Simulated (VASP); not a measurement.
Wanted: the native input for a VASP 6.6.1 run.

```yaml
Task: single point
Functional: PBE
Potentials_or_basis: VASP PAW PBE potentials, release 64 (Tb_3, Ga_d, O), 4f in core
Cutoff: 600 eV
k_mesh: 4 × 4 × 5
Occupations: gaussian, width 0.2 eV
Spin: no spin polarisation
Dipole_correction: no
Mended: yes
Further_INCAR_settings: ALGO = Normal; EDIFF = 1e-06; NBANDS = 36
```

The structure of TbGa2O3 lies in POSCAR:

```
TbGa2O3
1.0
    2.7943217627     -4.8173238401     -0.0119883021
    2.7943217627      4.8173238401     -0.0119883021
   -0.0335913120      0.0000000000      2.9538548987
Tb Ga O
1 2 3
Direct
    0.0000000000      0.0000000000      0.0000000000
    0.6668190509      0.3331809491      0.0000000000
    0.3331809491      0.6668190509      0.0000000000
    0.5000000000      0.5000000000      0.5000000000
    0.0000000000      0.5000000000      0.5000000000
    0.5000000000      0.0000000000      0.5000000000
```

The cell was built from a structure type or drawn by symmetry, and may not be a known phase.

These files were run (other wordings do the same):

INCAR

```
ALGO = Normal ; EDIFF = 1E-6
ENCUT = 600 ; GGA = PE
GGA_COMPAT = False ; ISIF = 2
ISMEAR = 0 ; LASPH = True
LCHARG = False ; LMAXMIX = 6
LREAL = False ; LWAVE = False
NBANDS = 36 ; NELM = 200
PREC = Accurate ; SIGMA = 0.2
```

KPOINTS

```
k-points
0
Gamma
  4 4 5
```

Potentials or basis: VASP PAW PBE potentials, release 64 (Tb_3, Ga_d, O), 4f in core.

Run with:

```bash
$ cat potpaw_PBE.64/Tb_3/POTCAR potpaw_PBE.64/Ga_d/POTCAR potpaw_PBE.64/O/POTCAR > POTCAR
$ mpirun -np 1 vasp_std > vasp.out
```

It gave:

```yaml
Pressure: 0.4 GPa
Largest_force: 0.014 eV/Å
Band_gap_on_the_k_mesh: zero (an odd number of electrons rules out a gap without spin polarisation)
```

Caveat: the k points lie up to 0.43 Å⁻¹ apart, too coarse for converged energies and pressures of a metal; spin-orbit coupling is left out, which moves the levels of the heavy elements; the 4f electrons are frozen in the core, so they carry no moment and show no levels; an odd number of electrons without spin polarisation forces a metal; a magnetic or distorted state may lie lower; the run has no spin polarisation.

Wall time 39 s on 1 thread of Intel(R) Xeon(R) 6975P-C (Granite Rapids) (shared host), peak memory 0.27 GiB.
